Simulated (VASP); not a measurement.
# BaGaSiBH (a cell with a defect) in VASP: single point with r2SCAN

Aim: the single point of BaGaSiBH (a cell with a defect) with r2SCAN.

Everything below comes from runs of VASP 6.6.1. Logs are shortened: lines on timing, memory, paths and dates and some standing lists are left out, and cuts for length are marked.

## Step 1: The cell of the first run

The cell holds a defect, 5 atoms: a = 4.667 Å, b = 4.494 Å, c = 5.623 Å, α = 89.27°, β = 90.26°, γ = 121.51°.

## Step 2: Single point, r2SCAN

POSCAR

```
BaGaSiBH
1.0
    4.6670040000     -0.0091000000     -0.0105340000
   -2.3413830000      3.8362440000      0.0288920000
   -0.0129070000      0.0334230000      5.6231580000
Ba H Si Ga B
1 1 1 1 1
Direct
    0.9883820000      0.9870050000      0.0123440000
    0.6614310000      0.3341990000      0.8722750000
    0.3416330000      0.6693150000      0.4541320000
    0.6685870000      0.3375810000      0.5453900000
    0.9618830000      0.1602590000      0.5054030000
```

INCAR.step1

```
SYSTEM = BaGaSiBH
  PREC = Accurate
  ENCUT = 460
  ISMEAR = -1
  SIGMA = 0.0228
  LREAL = .False.
  LASPH = .True.
  NELM = 120
  NBANDS = 24
  GGA = PE
  ALGO = Normal
  EDIFF = 1E-5
  LWAVE = .True.
  LCHARG = .False.
  GGA_COMPAT = .False.
```

INCAR.step2

```
SYSTEM = BaGaSiBH
  PREC = Accurate
  ENCUT = 460
  EDIFF = 1E-6
  ISMEAR = -1
  SIGMA = 0.0228
  LREAL = .False.
  LASPH = .True.
  NELM = 120
  ALGO = Normal
  ISIF = 2
  LWAVE = .False.
  LCHARG = .False.
  METAGGA = R2SCAN
  LMIXTAU = .True.
  NBANDS = 24
  ISTART = 1
  GGA_COMPAT = .False.
```

KPOINTS

```
Automatic mesh
0
Gamma
  5 5 3
  0 0.5 0.5
```

Potentials or basis: VASP PAW PBE potentials, release 64 (Ba_sv, H, Si, Ga_d, B).

The run is started by

```sh
> cat potpaw_PBE.64/Ba_sv/POTCAR potpaw_PBE.64/H/POTCAR potpaw_PBE.64/Si/POTCAR potpaw_PBE.64/Ga_d/POTCAR potpaw_PBE.64/B/POTCAR > POTCAR
> cp INCAR.step1 INCAR
> mpirun -np 1 vasp_std > vasp.out
> cp INCAR.step2 INCAR
> mpirun -np 1 vasp_std > vasp.out
```

OUTCAR:

```text
SYSTEM = BaGaSiBH
   PREC = Accurate
   ENCUT = 460
   EDIFF = 1E-6
   ISMEAR = -1
   LREAL = .False.
   LASPH = .True.
   NELM = 120
   ISIF = 2
   METAGGA = R2SCAN
   ISTART = 1

 ion  position               nearest neighbor table
   1  0.988  0.987  0.012-   2 2.63   2 2.79   2 2.80   5 2.91   5 2.96   3 3.58   3 3.63   4 3.64
                             3 3.64   4 3.73   4 3.77
   2  0.661  0.334  0.872-   4 1.84   1 2.63   1 2.79   1 2.80
   3  0.342  0.669  0.454-   5 2.05   5 2.58   4 2.62   4 2.68   4 2.73   1 3.58   1 3.63   1 3.64

   4  0.669  0.338  0.545-   2 1.84   5 1.93   3 2.62   3 2.68   3 2.73   1 3.64   1 3.73   1 3.77

   5  0.962  0.160  0.505-   4 1.93   3 2.05   3 2.58   1 2.91   1 2.96

  LATTYP: Found a triclinic cell.
 ALAT       =     4.4944050917
 B/A-ratio  =     2.1026686434
 C/A-ratio  =     1.0384076791
 COS(alpha) =     0.0005446235
 COS(beta)  =     0.5226315500
 COS(gamma) =     0.6855140177

  Lattice vectors:

 A1 = (  -2.3413830000,   3.8362440000,   0.0288920000)
 A2 = (  -0.0028550000,   7.6299650000,  -5.5759080000)
 A3 = (  -4.6670040000,   0.0091000000,   0.0105340000)

Analysis of symmetry for initial positions (statically):
=====================================================================
 Subroutine PRICEL returns:
 Original cell was already a primitive cell.

 Routine SETGRP: Setting up the symmetry group for a
 triclinic supercell.

 Subroutine GETGRP returns: Found  1 space group operations
 (whereof  1 operations were pure point group operations)
 out of a pool of  2 trial point group operations.

The static configuration has the point symmetry C_1 .

Analysis of symmetry for dynamics (positions and initial velocities):
=====================================================================
 Subroutine PRICEL returns:
 Original cell was already a primitive cell.

 Routine SETGRP: Setting up the symmetry group for a
 triclinic supercell.

 Subroutine GETGRP returns: Found  1 space group operations
 (whereof  1 operations were pure point group operations)
 out of a pool of  2 trial point group operations.

The dynamic configuration has the point symmetry C_1 .

 Subroutine INISYM returns: Found  1 space group operations
 (whereof  1 operations are pure point group operations),
 and found     1 'primitive' translations

----------------------------------------------------------------------------------------

                                     Primitive cell

  volume of cell :     100.5517

  direct lattice vectors                    reciprocal lattice vectors
     4.667004000 -0.009100000 -0.010534000     0.214524882  0.130933583 -0.000285839
    -2.341383000  3.836244000  0.028892000     0.000505398  0.260991771 -0.001550126
    -0.012907000  0.033423000  5.623158000     0.000399278 -0.001095705  0.177843442

  length of vectors
     4.667024760  4.494405092  5.623272142     0.251325705  0.260996864  0.177847266

  position of ions in fractional coordinates (direct lattice)
     0.988382000  0.987005000  0.012344000
     0.661431000  0.334199000  0.872275000
     0.341633000  0.669315000  0.454132000
     0.668587000  0.337581000  0.545390000
     0.961883000  0.160259000  0.505403000

  ion indices of the primitive-cell ions
   primitive index   ion index
                 1           1
                 2           2
                 3           3
                 4           4
                 5           5

----------------------------------------------------------------------------------------

 KPOINTS: Automatic mesh

Automatic generation of k-mesh.
 Grid dimensions read from file:
 generate k-points for:    5    5    3

 Generating k-lattice:

  Cartesian coordinates                     Fractional coordinates (reciprocal lattice)
     0.042904976  0.026186717 -0.000057168     0.200000000  0.000000000 -0.000000000
     0.000101080  0.052198354 -0.000310025     0.000000000  0.200000000  0.000000000
     0.000133093 -0.000365235  0.059281147     0.000000000  0.000000000  0.333333333

  Length of vectors
     0.050265141  0.052199373  0.059282422

  Shift w.r.t. Gamma in fractional coordinates (k-lattice)
     0.000000000  0.500000000  0.500000000

 Subroutine IBZKPT returns following result:
 ===========================================

 Found     38 irreducible k-points:

 Following reciprocal coordinates:
            Coordinates               Weight
  0.000000  0.100000  0.166667      2.000000
  0.200000  0.100000  0.166667      2.000000
  0.400000  0.100000  0.166667      2.000000
 -0.400000  0.100000  0.166667      2.000000
 -0.200000  0.100000  0.166667      2.000000
  0.000000  0.300000  0.166667      2.000000
[... 16 lines left out ...]
  0.400000 -0.100000  0.166667      2.000000
 -0.400000 -0.100000  0.166667      2.000000
 [... further k-points ...]
   k-points           NKPTS =     38   k-points in BZ     NKDIM =     38   number of bands    NBANDS=     24
   number of dos      NEDOS =    301   number of ions     NIONS =      5
   total plane-waves  NPLWV =  46080
   dimension x,y,z NGX =    36 NGY =   32 NGZ =   40
   dimension x,y,z NGXF=    72 NGYF=   64 NGZF=   80
   ions per type =               1   1   1   1   1
   NGX,Y,Z   is equivalent  to a cutoff of  12.82, 11.84, 11.83 a.u.
   NGXF,Y,Z  is equivalent  to a cutoff of  25.65, 23.67, 23.65 a.u.
 SYSTEM =  BaGaSiBH
   PREC   = accura    normal or accurate (medium, high low for compatibility)
   ISTART =      1    job   : 0-new  1-cont  2-samecut
   ICHARG =      0    charge: 1-file 2-atom 10-const
   ISPIN  =      1    spin polarized calculation?
   LNONCOLLINEAR =      F non collinear calculations
   LSORBIT =      F    spin-orbit coupling
   LASPH  =      T    aspherical Exc in radial PAW
   ENCUT  =  460.0 eV  33.81 Ry    5.81 a.u.   8.16  7.86  9.83*2*pi/ulx,y,z
   NELM   =    120;   NELMIN=  2; NELMDL=  0     # of ELM steps
   EDIFF  = 0.1E-05   stopping-criterion for ELM
   LREAL  =      F    real-space projection
   EDIFFG = 0.1E-04   stopping-criterion for IOM
   NSW    =      0    number of steps for IOM
   IBRION =     -1    ionic relax: 0-MD 1-quasi-New 2-CG
   NFREE  =      0    steps in history (QN), initial steepest desc. (CG)
   ISIF   =      2    stress and relaxation
   ISYM   =      2    0-nonsym 1-usesym 2-fastsym
   POTIM  = 0.5000    time-step for ionic-motion
   TEBEG  =    0.0;   TEEND  =   0.0 temperature during run
   PSTRESS=    0.0 pullay stress
   NELECT =      31.0000    total number of electrons
   NUPDOWN=      -1.0000    fix difference up-down
   EMIN   =  10.00;   EMAX   =-10.00  energy-range for DOS
   EFERMI =   0.00;   METHOD = LEGACY
   ISMEAR =    -1;   SIGMA  =   0.02  broadening in eV -4-tet -1-fermi 0-gaus
   EFERMI_NEDOS =   21; number of points for ismear=-14 and -15
   IALGO  =     38    algorithm
   IMIX   =      4    mixing-type and parameters
     AMIX     =   0.40;   BMIX     =  1.00
     AMIX_MAG =   1.60;   BMIX_MAG =  1.00
  volume/ion in A,a.u.               =      20.11       135.71
  Fermi-wavevector in a.u.,A,eV,Ry     =   1.105942  2.089927 16.641384  1.223107
  Thomas-Fermi vector in A             =   2.242436
   LORBIT       =      0    0 simple, 1 ext, 2 COOP (PROOUT), +10 PAW based schemes
   METAGGA = R2SCAN    functional components
   LHFCALC =     F    Hartree Fock is set to
   AEXX    =    0.0000 exact exchange contribution
   IVDW    =     0    specifies the selected vdW correction
   LEPSILON=     F    determine dielectric tensor
   LRPA    =     F    only Hartree local field effects (RPA)
 non-spin polarized calculation
  energy-cutoff  :      460.00
  volume of cell :      100.55
 maximum number of plane-waves:      2272
 NGX is ok and might be reduce to    36
   NGX = 17   NGY = 15   NGZ = 19

 number of electron      31.0000002 magnetization

 Free energy of the ion-electron system (eV)
  ---------------------------------------------------
  ext. energy  EPLUGINS =         0.00000000
  ---------------------------------------------------
  free energy    TOTEN  =       -55.78104935 eV

  energy without entropy =      -55.77397745  energy(sigma->0) =      -55.77751340

 E-fermi :   3.7462     XC(G=0):  -9.7945

 val. band max:        3.7447311290   @ k =  -0.2000  -0.1000   0.1667
 cond. band min:       3.7480303552   @ k =  -0.4000   0.1000   0.1667
 fundamental gap:      0.0032992262
 Fermi energy:         3.7462162043

 k-point     1 :       0.0000    0.1000    0.1667
  band No.  band energies     occupation
      1     -25.2142      2.00000
      2     -12.0263      2.00000
      3     -11.8712      2.00000
      4     -11.8585      2.00000
      5     -11.8004      2.00000
      6     -11.7900      2.00000
[... 16 lines left out ...]
     23       7.9501      0.00000
     24       8.9462      0.00000

 k-point     2 :       0.2000    0.1000    0.1667
  band No.  band energies     occupation
      1     -25.2023      2.00000
      2     -12.0153      2.00000
      3     -11.8763      2.00000
      4     -11.8529      2.00000
      5     -11.8045      2.00000
      6     -11.7903      2.00000
[... 16 lines left out ...]
     23       9.2558      0.00000
     24       9.6946      0.00000

 k-point     3 :       0.4000    0.1000    0.1667
  band No.  band energies     occupation
      1     -25.1916      2.00000
      2     -11.9988      2.00000
      3     -11.8789      2.00000
      4     -11.8499      2.00000
      5     -11.8077      2.00000
      6     -11.7918      2.00000
[... 16 lines left out ...]
     23       9.6134      0.00000
     24      10.1733      0.00000
[... 514 lines left out ...]
 k-point    23 :       0.4000   -0.1000    0.1667
  band No.  band energies     occupation
      1     -25.1970      2.00000
      2     -11.9998      2.00000
      3     -11.8754      2.00000
      4     -11.8530      2.00000
      5     -11.8060      2.00000
      6     -11.7919      2.00000
[... 16 lines left out ...]
     23       9.8674      0.00000
     24      10.2011      0.00000

 k-point    24 :      -0.4000   -0.1000    0.1667
  band No.  band energies     occupation
      1     -25.1916      2.00000
      2     -11.9995      2.00000
      3     -11.8787      2.00000
      4     -11.8500      2.00000
      5     -11.8072      2.00000
      6     -11.7918      2.00000
[... 16 lines left out ...]
     23       9.7951      0.00000
     24       9.9595      0.00000

 [... further k-points ...]
[... 5 lines left out ...]
  --------------------------------------------------------------------------------------
  -------------------------------------------------------------------------------------
  Total        1.7933281     -2.4581343      0.8085671     -1.8455741      1.1540545     -2.3089330
  in kB       28.5746515    -39.1675847     12.8836011    -29.4071321     18.3885507    -36.7902310
  external PRESSURE =       0.7635559 kB  Pullay stress =       0.0000000 kB

 VOLUME and BASIS-vectors are now :
 -----------------------------------------------------------------------------
  energy-cutoff  :      460.00
  volume of cell :      100.55
      direct lattice vectors                 reciprocal lattice vectors
     4.667004000 -0.009100000 -0.010534000     0.214524882  0.130933583 -0.000285839
    -2.341383000  3.836244000  0.028892000     0.000505398  0.260991771 -0.001550126
    -0.012907000  0.033423000  5.623158000     0.000399278 -0.001095705  0.177843442

 POSITION                                       TOTAL-FORCE (eV/Angst)
 -----------------------------------------------------------------------------------
      2.30167      3.77781      0.08752         0.197251      0.109634     -0.279855
      2.29315      1.30520      4.90763        -0.303293      0.003279     -0.018479
      0.02142      2.57973      2.56940         0.991745     -0.504038     -0.120862
      2.32285      1.30719      3.06952        -2.555053      0.861794      0.888119
      4.10736      0.62293      2.83646         1.669350     -0.470670     -0.468922
 -----------------------------------------------------------------------------------
    total drift:                               -0.004932     -0.005531     -0.015907

  FREE ENERGIE OF THE ION-ELECTRON SYSTEM (eV)
  ---------------------------------------------------
  free  energy   TOTEN  =       -55.7810493476 eV

  energy  without entropy=      -55.7739774475  energy(sigma->0) =      -55.77751340
```

Wall time 4.5 min (1 thread of Intel Xeon Platinum 8375C at 2.90GHz (Ice Lake), shared host); peak memory 0.28 GiB.

Results:

| Quantity | Value |
| --- | --- |
| Free energy | -55.7810 eV |
| Pressure | 0.1 GPa |
| Largest force | 2.839 eV/Å |
| Band gap on the k mesh | zero (an odd number of electrons rules out a gap without spin polarisation) |

Forces in eV/Å, atoms in the order of the input:
```
Ba   0.197  0.110 -0.280
H   -0.303  0.003 -0.018
Si   0.992 -0.504 -0.121
Ga  -2.555  0.862  0.888
B    1.669 -0.471 -0.469
```

Stress tensor (GPa, compression positive):
```
 2.86 -2.94 -3.68
-2.94 -3.92  1.84
-3.68  1.84  1.29
```

Levels at points of the mesh, in eV from the Fermi level:
| k point | band 12 | band 13 | band 14 | band 15 | band 16 | band 17 | band 18 | band 19 | band 20 | band 21 |
| --- | --- | --- | --- | --- | --- | --- | --- | --- | --- | --- |
| (0.00, 0.50, 0.50) | -5.13 | -3.72 | -2.84 | -1.67 | -0.74 | 2.22 | 3.36 | 4.10 | 4.67 | 4.95 |

Caveat: the k points lie up to 0.37 Å⁻¹ apart, too coarse for converged energies and pressures of a metal; the PAW data sets were made with another functional, which shifts forces and pressure a little; spin-orbit coupling is left out, which moves the levels of the heavy elements.
